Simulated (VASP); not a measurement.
# Ni (Fm-3m) in VASP: single point with PBEsol

Aim: the single point of Ni with PBEsol.

All numbers are computed with VASP 6.6.1; they aren't measurements. Logs are shortened: lines on timing, memory, paths and dates and some standing lists are left out, and cuts for length are marked.

## Step 1: The cell of the first run

It takes space group Fm-3m (No. 225, cubic). Conventional cell: a = 3.464 Å, b = 3.464 Å, c = 3.464 Å, α = 90.00°, β = 90.00°, γ = 90.00°. Ni (site symmetry m-3m) has 12 Ni at 2.45 Å within 3.2 Å.

## Step 2: Single point, PBEsol, collinear spin, ferromagnetic start

File INCAR:

```
SYSTEM = Ni
PREC = Accurate ; ENCUT = 600
EDIFF = 1E-6 ; ISMEAR = 0
SIGMA = 0.1 ; LREAL = .False.
LASPH = .True. ; NELM = 200
ALGO = Normal ; ISIF = 2
LWAVE = .False. ; LCHARG = .True.
ISPIN = 2 ; MAGMOM = 0.81
LORBIT = 11 ; LMAXMIX = 4
GGA = PS ; LELF = .True.
LVHAR = .True. ; NBANDS = 15
GGA_COMPAT = .False.
```

File KPOINTS:

```
regular mesh
0
Gamma
  20 20 20
  0 0 0
```

File POSCAR:

```
Ni
1.0
    0.0000000000      1.7317592528      1.7317592528
    1.7317592528      0.0000000000      1.7317592528
    1.7317592528      1.7317592528      0.0000000000
Ni
1
Direct
    0.0000000000      0.0000000000      0.0000000000
```

Potentials or basis: VASP PAW PBE potentials, release 64 (Ni).

On the command line:

```
> cat potpaw_PBE.64/Ni/POTCAR > POTCAR
> mpirun -np 1 vasp_std > vasp.out
```

OUTCAR:

```text
SYSTEM = Ni
   PREC = Accurate
   ENCUT = 600
   EDIFF = 1E-6
   ISMEAR = 0
   LREAL = .False.
   LASPH = .True.
   NELM = 200
   ISIF = 2
   ISPIN = 2
   LORBIT = 11
   GGA = PS

 ion  position               nearest neighbor table
   1  0.000  0.000  0.000-

  LATTYP: Found a face centered cubic cell.
 ALAT       =     3.4635185056

  Lattice vectors:

 A1 = (   0.0000000000,   1.7317592528,   1.7317592528)
 A2 = (   1.7317592528,   0.0000000000,   1.7317592528)
 A3 = (   1.7317592528,   1.7317592528,   0.0000000000)

Analysis of symmetry for initial positions (statically):
=====================================================================
 Subroutine PRICEL returns:
 Original cell was already a primitive cell.

 Routine SETGRP: Setting up the symmetry group for a
 face centered cubic supercell.

 Subroutine GETGRP returns: Found 48 space group operations
 (whereof 48 operations were pure point group operations)
 out of a pool of 48 trial point group operations.

The static configuration has the point symmetry O_h .

Analysis of symmetry for dynamics (positions and initial velocities):
=====================================================================
 Subroutine PRICEL returns:
 Original cell was already a primitive cell.

 Routine SETGRP: Setting up the symmetry group for a
 face centered cubic supercell.

 Subroutine GETGRP returns: Found 48 space group operations
 (whereof 48 operations were pure point group operations)
 out of a pool of 48 trial point group operations.

The dynamic configuration has the point symmetry O_h .

Analysis of structural, dynamic, and magnetic symmetry:
=====================================================================
 Subroutine PRICEL returns:
 Original cell was already a primitive cell.

 Routine SETGRP: Setting up the symmetry group for a
 face centered cubic supercell.

 Subroutine GETGRP returns: Found 48 space group operations
 (whereof 48 operations were pure point group operations)
 out of a pool of 48 trial point group operations.

The overall configuration has the point symmetry O_h .

 Subroutine INISYM returns: Found 48 space group operations
 (whereof 48 operations are pure point group operations),
 and found     1 'primitive' translations

----------------------------------------------------------------------------------------

                                     Primitive cell

  volume of cell :      10.3871

  direct lattice vectors                    reciprocal lattice vectors
     0.000000000  1.731759253  1.731759253    -0.288723735  0.288723735  0.288723735
     1.731759253  0.000000000  1.731759253     0.288723735 -0.288723735  0.288723735
     1.731759253  1.731759253  0.000000000     0.288723735  0.288723735 -0.288723735

  length of vectors
     2.449077422  2.449077422  2.449077422     0.500084179  0.500084179  0.500084179

[... 125 lines left out ...]

  energy without entropy =       -6.13126824  energy(sigma->0) =       -6.13551129

 E-fermi :   9.8585     XC(G=0): -13.7129

 val. band max:        9.8581987131   @ k =  -0.4000   0.2500   0.0000
 cond. band min:       9.8597235817   @ k =   0.4000   0.0000   0.0000
 fundamental gap:      0.0015248686
 Fermi energy:         9.8584748379

 spin component 1

 k-point     1 :       0.0000    0.0000    0.0000
  band No.  band energies     occupation
      1       0.4701      1.00000
      2       7.3093      1.00000
      3       7.3093      1.00000
      4       7.3093      1.00000
      5       8.5585      1.00000
      6       8.5585      1.00000
      7      33.9483      0.00000
      8      38.1520      0.00000
      9      38.1520      0.00000
     10      38.1520      0.00000
     11      41.2300      0.00000
     12      41.2300      0.00000
     13      41.2300      0.00000
     14      44.1447      0.00000
[... 403 lines left out ...]
      4       7.5463      1.00000
      5       8.9259      1.00000
      6       9.2943      1.00000
      7      19.3445      0.00000
      8      32.0171      0.00000
      9      34.5198      0.00000
     10      36.5832      0.00000
     11      38.4774      0.00000
     12      40.3770      0.00000
     13      44.8262      0.00000
     14      51.6737      0.00000
     15      53.0356      0.00000

 [... further k-points ...]

 spin component 2

 k-point     1 :       0.0000    0.0000    0.0000
  band No.  band energies     occupation
      1       0.4614      1.00000
      2       8.0283      1.00000
      3       8.0283      1.00000
      4       8.0283      1.00000
      5       9.1676      1.00000
      6       9.1677      1.00000
      7      33.8414      0.00000
      8      38.1507      0.00000
      9      38.1507      0.00000
     10      38.1507      0.00000
     11      41.3541      0.00000
     12      41.3541      0.00000
     13      41.3541      0.00000
     14      44.0572      0.00000
[... 403 lines left out ...]
      4       8.0775      1.00000
      5       9.6446      0.99876
      6       9.9816      0.04086
      7      19.6034      0.00000
      8      32.0071      0.00000
      9      34.5528      0.00000
     10      36.6948      0.00000
     11      38.5406      0.00000
     12      40.4267      0.00000
     13      44.9190      0.00000
     14      51.7660      0.00000
     15      53.4320      0.00000

 [... further k-points ...]

------------------------ aborting loop because EDIFF is reached ----------------------------------------

  FORCE on cell =-STRESS in cart. coord.  units (eV):
  Direction    XX          YY          ZZ          XY          YZ          ZX
  --------------------------------------------------------------------------------------
  -------------------------------------------------------------------------------------
  Total       -0.0175095     -0.0175095     -0.0175095      0.0000000     -0.0000000     -0.0000000
  in kB       -2.7007993     -2.7007993     -2.7007993      0.0000000     -0.0000000     -0.0000000
  external PRESSURE =      -2.7007993 kB  Pullay stress =       0.0000000 kB

 VOLUME and BASIS-vectors are now :
 -----------------------------------------------------------------------------
  energy-cutoff  :      600.00
  volume of cell :       10.39
      direct lattice vectors                 reciprocal lattice vectors
     0.000000000  1.731759253  1.731759253    -0.288723735  0.288723735  0.288723735
     1.731759253  0.000000000  1.731759253     0.288723735 -0.288723735  0.288723735
     1.731759253  1.731759253  0.000000000     0.288723735  0.288723735 -0.288723735

 POSITION                                       TOTAL-FORCE (eV/Angst)
 -----------------------------------------------------------------------------------
      0.00000      0.00000      0.00000         0.000000      0.000000      0.000000
 -----------------------------------------------------------------------------------
    total drift:                                0.000000     -0.000000      0.000000

  FREE ENERGIE OF THE ION-ELECTRON SYSTEM (eV)
  ---------------------------------------------------
  free  energy   TOTEN  =        -6.1397543426 eV

  energy  without entropy=       -6.1312682367  energy(sigma->0) =       -6.13551129

 total charge

# of ion       s       p       d       tot
------------------------------------------
    1        0.521   0.546   8.333   9.400

 magnetization (x)

# of ion       s       p       d       tot
------------------------------------------
    1       -0.006  -0.024   0.659   0.629
```

stdout:

```text
POSCAR found type information on POSCAR Ni
 POSCAR found :  1 types and       1 ions
 scaLAPACK will be used
 -----------------------------------------------------------------------------
|                                                                             |
|                                                                             |
|     You enforced a specific xc type in the INCAR file but a different       |
|     I HOPE YOU KNOW WHAT YOU ARE DOING!                                     |
|                                                                             |
 -----------------------------------------------------------------------------

 LDA part: xc-table for (Slater+PW92), standard interpolation
 POSCAR, INCAR and KPOINTS ok, starting setup
 FFT: planning ... GRIDC
 FFT: planning ... GRID_SOFT
 FFT: planning ... GRID
 WAVECAR not read
 entering main loop
```

Wall time 78 s (1 thread of Intel Xeon (Emerald Rapids), shared host); peak memory 0.19 GiB.

What came out:

```yaml
Free_energy: -6.1398 eV
Pressure: -0.3 GPa
Net_moment: 0.62 μB per cell
Site_moments: Ni +0.63 μB
Valence_electrons_inside_the_program's_atomic_spheres: Ni 9.40
```

Caveat: the PAW data sets were made with another functional, which shifts forces and pressure a little.
